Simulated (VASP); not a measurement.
# W3C4 in VASP: single point with PBE

Aim: the single point of W3C4 with PBE.

All numbers are computed with VASP 6.6.1; they aren't measurements. Logs are shortened: lines on timing, memory, paths and dates and some standing lists are left out, and cuts for length are marked.

## (1) The cell of the first run

The cell holds a slab with vacuum, 7 atoms: a = 2.920 Å, b = 2.920 Å, c = 29.798 Å, α = 90.00°, β = 90.00°, γ = 120.00°.

## (2) Single point, PBE

Contents of INCAR:

```
SYSTEM = W3C4
  PREC = Accurate
  ENCUT = 520
  EDIFF = 1E-6
  ISMEAR = 1
  SIGMA = 0.1
  LREAL = .FALSE.
  LASPH = .TRUE.
  NELM = 120
  ALGO = Normal
  ISIF = 2
  LWAVE = .FALSE.
  LCHARG = .FALSE.
  LDIPOL = .TRUE.
  IDIPOL = 3
  DIPOL = 0.5 0.5 0.336
  GGA = PE
  NBANDS = 38
  GGA_COMPAT = .FALSE.
  NELMDL = -8
```

Contents of KPOINTS:

```
Automatic mesh
0
G
  21 21 1
  0 0 0
```

Contents of POSCAR:

```
W3C4
1.0
    1.4602435423      2.5292160068      0.0000000000
   -2.9204870847      0.0000000000      0.0000000000
    0.0000000000      0.0000000000     29.7978018962
C W
4 3
Direct
    0.6666666667      0.3333333333      0.2013571344
    0.6666666667      0.3333333333      0.2891464734
    0.6666666667      0.3333333333      0.3825377298
    0.6666666667      0.3333333333      0.4711762475
    0.0000000000      0.0000000000      0.2381431507
    0.0000000000      0.0000000000      0.3357952566
    0.0000000000      0.0000000000      0.4330006645
```

Potentials or basis: VASP PAW PBE potentials, release 64 (C, W_sv).

Started as:

```sh
cat potpaw_PBE.64/C/POTCAR potpaw_PBE.64/W_sv/POTCAR > POTCAR
mpirun -np 1 vasp_std > vasp.out
```

OUTCAR:

```text
SYSTEM = W3C4
   PREC = Accurate
   ENCUT = 520
   EDIFF = 1E-6
   ISMEAR = 1
   LREAL = .FALSE.
   LASPH = .TRUE.
   NELM = 120
   ISIF = 2
   GGA = PE
   NELMDL = -8

 ion  position               nearest neighbor table
   1  0.667  0.333  0.201-   5 2.01   5 2.01   5 2.01
   2  0.667  0.333  0.289-   6 2.19   6 2.19   6 2.19   5 2.27   5 2.27   5 2.27
   3  0.667  0.333  0.383-   6 2.19   6 2.19   6 2.19   7 2.26   7 2.26   7 2.26
   4  0.667  0.333  0.471-   7 2.03   7 2.03   7 2.03
   5  0.000  0.000  0.238-   1 2.01   1 2.01   1 2.01   2 2.27   2 2.27   2 2.27   6 2.91
   6  0.000  0.000  0.336-   2 2.19   2 2.19   2 2.19   3 2.19   3 2.19   3 2.19   7 2.90   5 2.91

   7  0.000  0.000  0.433-   4 2.03   4 2.03   4 2.03   3 2.26   3 2.26   3 2.26   6 2.90

  LATTYP: Found a hexagonal cell.
 ALAT       =     2.9204870847
 C/A-ratio  =    10.2030247120

  Lattice vectors:

 A1 = (   1.4602435423,   2.5292160068,   0.0000000000)
 A2 = (  -2.9204870847,   0.0000000000,   0.0000000000)
 A3 = (   0.0000000000,   0.0000000000,  29.7978018962)

Analysis of symmetry for initial positions (statically):
=====================================================================
 Subroutine PRICEL returns:
 Original cell was already a primitive cell.

 Routine SETGRP: Setting up the symmetry group for a
 hexagonal supercell.

 Subroutine GETGRP returns: Found  6 space group operations
 (whereof  6 operations were pure point group operations)
 out of a pool of 24 trial point group operations.

The static configuration has the point symmetry C_3v.

Analysis of symmetry for dynamics (positions and initial velocities):
=====================================================================
 Subroutine PRICEL returns:
 Original cell was already a primitive cell.

 Routine SETGRP: Setting up the symmetry group for a
 hexagonal supercell.

 Subroutine GETGRP returns: Found  6 space group operations
 (whereof  6 operations were pure point group operations)
 out of a pool of 24 trial point group operations.

The dynamic configuration has the point symmetry C_3v.

 Subroutine INISYM returns: Found  6 space group operations
 (whereof  6 operations are pure point group operations),
 and found     1 'primitive' translations

----------------------------------------------------------------------------------------

                                     Primitive cell

  volume of cell :     220.1027

  direct lattice vectors                    reciprocal lattice vectors
     1.460243542  2.529216007  0.000000000     0.000000000  0.395379437  0.000000000
    -2.920487085  0.000000000  0.000000000    -0.342408636  0.197689718  0.000000000
     0.000000000  0.000000000 29.797801896     0.000000000  0.000000000  0.033559522

  length of vectors
     2.920487085  2.920487085 29.797801896     0.395379437  0.395379437  0.033559522

  position of ions in fractional coordinates (direct lattice)
     0.666666667  0.333333333  0.201357134
     0.666666667  0.333333333  0.289146473
     0.666666667  0.333333333  0.382537730
     0.666666667  0.333333333  0.471176247
     0.000000000  0.000000000  0.238143151
     0.000000000  0.000000000  0.335795257
     0.000000000  0.000000000  0.433000664

  ion indices of the primitive-cell ions
   primitive index   ion index
                 1           1
                 2           2
                 3           3
                 4           4
                 5           5
                 6           6
                 7           7

----------------------------------------------------------------------------------------

 KPOINTS: Automatic mesh

Automatic generation of k-mesh.
 Grid dimensions read from file:
 generate k-points for:   21   21    1

 Generating k-lattice:

  Cartesian coordinates                     Fractional coordinates (reciprocal lattice)
     0.000000000  0.018827592  0.000000000     0.047619048  0.000000000  0.000000000
    -0.016305173  0.009413796  0.000000000     0.000000000  0.047619048  0.000000000
     0.000000000  0.000000000  0.033559522     0.000000000  0.000000000  1.000000000

  Length of vectors
     0.018827592  0.018827592  0.033559522

  Shift w.r.t. Gamma in fractional coordinates (k-lattice)
     0.000000000  0.000000000  0.000000000

 Subroutine IBZKPT returns following result:
 ===========================================

 Found     48 irreducible k-points:

 Following reciprocal coordinates:
            Coordinates               Weight
  0.000000  0.000000  0.000000      1.000000
  0.047619  0.000000  0.000000      6.000000
  0.095238  0.000000  0.000000      6.000000
  0.142857  0.000000  0.000000      6.000000
  0.190476  0.000000  0.000000      6.000000
  0.238095  0.000000  0.000000      6.000000
[... 16 lines left out ...]
  0.142857  0.095238  0.000000     12.000000
  0.190476  0.095238  0.000000     12.000000
 [... further k-points ...]
   k-points           NKPTS =     48   k-points in BZ     NKDIM =     48   number of bands    NBANDS=     38
   number of dos      NEDOS =    301   number of ions     NIONS =      7
   total plane-waves  NPLWV = 129024
   dimension x,y,z NGX =    24 NGY =   24 NGZ =  224
   dimension x,y,z NGXF=    48 NGYF=   48 NGZF=  448
   ions per type =               4   3
   NGX,Y,Z   is equivalent  to a cutoff of  13.66, 13.66, 12.50 a.u.
   NGXF,Y,Z  is equivalent  to a cutoff of  27.32, 27.32, 24.99 a.u.
 SYSTEM =  W3C4
   PREC   = accura    normal or accurate (medium, high low for compatibility)
   ISTART =      0    job   : 0-new  1-cont  2-samecut
   ICHARG =      2    charge: 1-file 2-atom 10-const
   ISPIN  =      1    spin polarized calculation?
   LNONCOLLINEAR =      F non collinear calculations
   LSORBIT =      F    spin-orbit coupling
   LASPH  =      T    aspherical Exc in radial PAW
   ENCUT  =  520.0 eV  38.22 Ry    6.18 a.u.   5.43  5.43 55.40*2*pi/ulx,y,z
   NELM   =    120;   NELMIN=  2; NELMDL= -8     # of ELM steps
   EDIFF  = 0.1E-05   stopping-criterion for ELM
   LREAL  =      F    real-space projection
   EDIFFG = 0.1E-04   stopping-criterion for IOM
   NSW    =      0    number of steps for IOM
   IBRION =     -1    ionic relax: 0-MD 1-quasi-New 2-CG
   NFREE  =      0    steps in history (QN), initial steepest desc. (CG)
   ISIF   =      2    stress and relaxation
   ISYM   =      2    0-nonsym 1-usesym 2-fastsym
   POTIM  = 0.5000    time-step for ionic-motion
   TEBEG  =    0.0;   TEEND  =   0.0 temperature during run
   PSTRESS=    0.0 pullay stress
   NELECT =      58.0000    total number of electrons
   NUPDOWN=      -1.0000    fix difference up-down
   EMIN   =  10.00;   EMAX   =-10.00  energy-range for DOS
   EFERMI =   0.00;   METHOD = LEGACY
   ISMEAR =     1;   SIGMA  =   0.10  broadening in eV -4-tet -1-fermi 0-gaus
   EFERMI_NEDOS =   21; number of points for ismear=-14 and -15
   IALGO  =     38    algorithm
   IMIX   =      4    mixing-type and parameters
     AMIX     =   0.40;   BMIX     =  1.00
     AMIX_MAG =   1.60;   BMIX_MAG =  1.00
  volume/ion in A,a.u.               =      31.44       212.19
  Fermi-wavevector in a.u.,A,eV,Ry     =   1.049564  1.983389 14.987974  1.101585
  Thomas-Fermi vector in A             =   2.184532
   LORBIT       =      0    0 simple, 1 ext, 2 COOP (PROOUT), +10 PAW based schemes
   GGA     = PE    functional components
   LHFCALC =     F    Hartree Fock is set to
   AEXX    =    0.0000 exact exchange contribution
   IVDW    =     0    specifies the selected vdW correction
   LEPSILON=     F    determine dielectric tensor
   LRPA    =     F    only Hartree local field effects (RPA)
 non-spin polarized calculation
 Methfessel and Paxton  Order N= 1 SIGMA  =   0.10
  energy-cutoff  :      520.00
  volume of cell :      220.10
 maximum number of plane-waves:      6039
 NGX is ok and might be reduce to    24
   NGX = 11   NGY = 11   NGZ =111

 dipolmoment           0.000000      0.000000      0.000085 electrons x Angstroem

 number of electron      58.0000005 magnetization

 dipolmoment           0.000000      0.000000     -0.000789 electrons x Angstroem

 Free energy of the ion-electron system (eV)
  ---------------------------------------------------
  ext. energy  EPLUGINS =         0.00000000
  ---------------------------------------------------
  free energy    TOTEN  =       -71.21565833 eV

  energy without entropy =      -71.21527914  energy(sigma->0) =      -71.21553193

 E-fermi :  -1.0372     XC(G=0):  -4.8839

 val. band max:       -1.0474171557   @ k =   0.0476   0.0476   0.0000
 cond. band min:      -0.9701320867   @ k =   0.0000   0.0000   0.0000
 fundamental gap:      0.0772850689
 Fermi energy:        -1.0371950501

 k-point     1 :       0.0000    0.0000    0.0000
  band No.  band energies     occupation
      1     -74.8250      2.00000
      2     -74.8125      2.00000
      3     -74.7998      2.00000
      4     -39.3524      2.00000
      5     -39.1132      2.00000
      6     -38.9232      2.00000
[... 30 lines left out ...]
     37       3.9215      0.00000
     38       4.7607      0.00000

 k-point     2 :       0.0476    0.0000    0.0000
  band No.  band energies     occupation
      1     -74.8238      2.00000
      2     -74.8113      2.00000
      3     -74.7986      2.00000
      4     -39.3490      2.00000
      5     -39.1102      2.00000
      6     -38.9208      2.00000
[... 30 lines left out ...]
     37       4.0371      0.00000
     38       4.6801      0.00000
[... 859 lines left out ...]
     37       4.0678      0.00000
     38       4.3648      0.00000

 k-point    24 :       0.1905    0.0952    0.0000
  band No.  band energies     occupation
      1     -74.7966      2.00000
      2     -74.7840      2.00000
      3     -74.7716      2.00000
      4     -39.2738      2.00000
      5     -39.2140      2.00000
      6     -39.1814      2.00000
[... 30 lines left out ...]
     37       4.2024      0.00000
     38       4.3166      0.00000

 [... further k-points ...]

------------------------ aborting loop because EDIFF is reached ----------------------------------------

 vacuum level on the upper side and lower side of the slab       (xc-potential included)        -0.142        -0.121

  FORCE on cell =-STRESS in cart. coord.  units (eV):
  Direction    XX          YY          ZZ          XY          YZ          ZX
  --------------------------------------------------------------------------------------
  -------------------------------------------------------------------------------------
  Total        7.3469975      7.3469975     -0.5945993     -0.0000000      0.0000000      0.0000000
  in kB       53.4804474     53.4804474     -4.3282219     -0.0000000      0.0000000      0.0000000
  external PRESSURE =      34.2108909 kB  Pullay stress =       0.0000000 kB

 VOLUME and BASIS-vectors are now :
 -----------------------------------------------------------------------------
  energy-cutoff  :      520.00
  volume of cell :      220.10
      direct lattice vectors                 reciprocal lattice vectors
     1.460243542  2.529216007  0.000000000     0.000000000  0.395379437  0.000000000
    -2.920487085  0.000000000  0.000000000    -0.342408636  0.197689718  0.000000000
     0.000000000  0.000000000 29.797801896     0.000000000  0.000000000  0.033559522

 POSITION                                       TOTAL-FORCE (eV/Angst)
 -----------------------------------------------------------------------------------
      0.00000      1.68614      6.00000        -0.000000     -0.000000     -0.013313
      0.00000      1.68614      8.61593         0.000000     -0.000000     -0.090438
      0.00000      1.68614     11.39878         0.000000     -0.000000     -0.015987
      0.00000      1.68614     14.04002         0.000000      0.000000     -0.845441
      0.00000      0.00000      7.09614        -0.000000      0.000000      0.051819
      0.00000      0.00000     10.00596        -0.000000     -0.000000     -0.073025
      0.00000      0.00000     12.90247        -0.000000     -0.000000      0.986385
 -----------------------------------------------------------------------------------
    total drift:                               -0.000000     -0.000000     -0.000213

  FREE ENERGIE OF THE ION-ELECTRON SYSTEM (eV)
  ---------------------------------------------------
  free  energy   TOTEN  =       -71.2156583267 eV

  energy  without entropy=      -71.2152791387  energy(sigma->0) =      -71.21553193

 vacuum level on the upper side and lower side of the slab         5.111         5.131
```

It took 25 min on 1 thread of Oxide Virtual Turin-like, shared host; peak memory 0.51 GiB.

What came out:

* Free energy: -71.2157 eV
* Largest force: 0.986 eV/Å
* Band gap on the k mesh: zero (bands 29 and 30 overlap by 0.76 eV)

Forces on the atoms (eV/Å):
```
C    0.000  0.000 -0.013
C    0.000  0.000 -0.090
C    0.000  0.000 -0.016
C    0.000  0.000 -0.845
W    0.000  0.000  0.052
W    0.000  0.000 -0.073
W    0.000  0.000  0.986
```

Levels at points of the mesh, in eV from the Fermi level:
```tsv
k point	band 25	band 26	band 27	band 28	band 29	band 30	band 31	band 32	band 33	band 34
(0.00, 0.00, 0.00)	-2.23	-1.47	-1.47	0.07	0.65	0.65	1.28	2.10	2.10	2.91
```

Caveat: spin-orbit coupling is left out, which moves the levels of the heavy elements.

The gap in the log of VASP goes by the Fermi energy; the results here count the filled bands.